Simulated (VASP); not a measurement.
A run of VASP 6.6.1 is set up as follows.

File POSCAR:

```
Si
1.0
    0.0210460231      2.7321321031      2.7321321031
    2.7321321031      0.0210460231      2.7321321031
    2.7321321031      2.7321321031      0.0210460231
Si
2
Direct
    0.0005024156      0.0005024156      0.0005024156
    0.2494975844      0.2494975844      0.2494975844
```

The input INCAR.step1:

```
PREC = Accurate
ENCUT = 520
EDIFF = 1E-5
ISMEAR = 0
SIGMA = 0.01
LREAL = False
LASPH = True
NELM = 60
ALGO = Normal
ISIF = 2
LWAVE = True
LCHARG = False
NBANDS = 11
GGA = PE
KPAR = 2
```

Contents of INCAR.step2:

```
PREC = Accurate
ENCUT = 520
EDIFF = 1E-6
ISMEAR = 0
SIGMA = 0.01
LREAL = False
LASPH = True
NELM = 60
ALGO = Normal
ISIF = 2
LWAVE = False
LCHARG = False
GGA = PE
LHFCALC = True
HFSCREEN = 0.2079
PRECFOCK = Normal
NBANDS = 11
ISTART = 1
KPAR = 2
```

Contents of KPOINTS:

```
regular mesh
0
Gamma
  8 8 8
```

Potentials or basis: VASP PAW PBE potentials, release 64 (Si).

The run is started by

```console
$ cat potpaw_PBE.64/Si/POTCAR > POTCAR
$ cp INCAR.step1 INCAR
$ mpirun -np 2 vasp_std > vasp.out
$ cp INCAR.step2 INCAR
$ mpirun -np 2 vasp_std > vasp.out
```

Question: Predict the pressure.

Answer: -0.5 GPa.

Question: Estimate the band gap on the k mesh.

Answer: 1.15 eV (least direct gap 3.17 eV).

Question: Estimate the largest force.

Answer: 0.008 eV/Å.

Stress tensor (GPa, compression positive):
```
-0.53 -0.62 -0.62
-0.62 -0.53 -0.62
-0.62 -0.62 -0.53
```

Caveat: the PAW data sets were made with another functional, which shifts forces and pressure a little. A k mesh can miss the band edges.

Run time: the HSE06 single point behind this (2 atoms in its input) needed 41 min of wall time on 2 MPI ranks of Intel Xeon Platinum 8488C (Sapphire Rapids). The host was shared with other jobs.
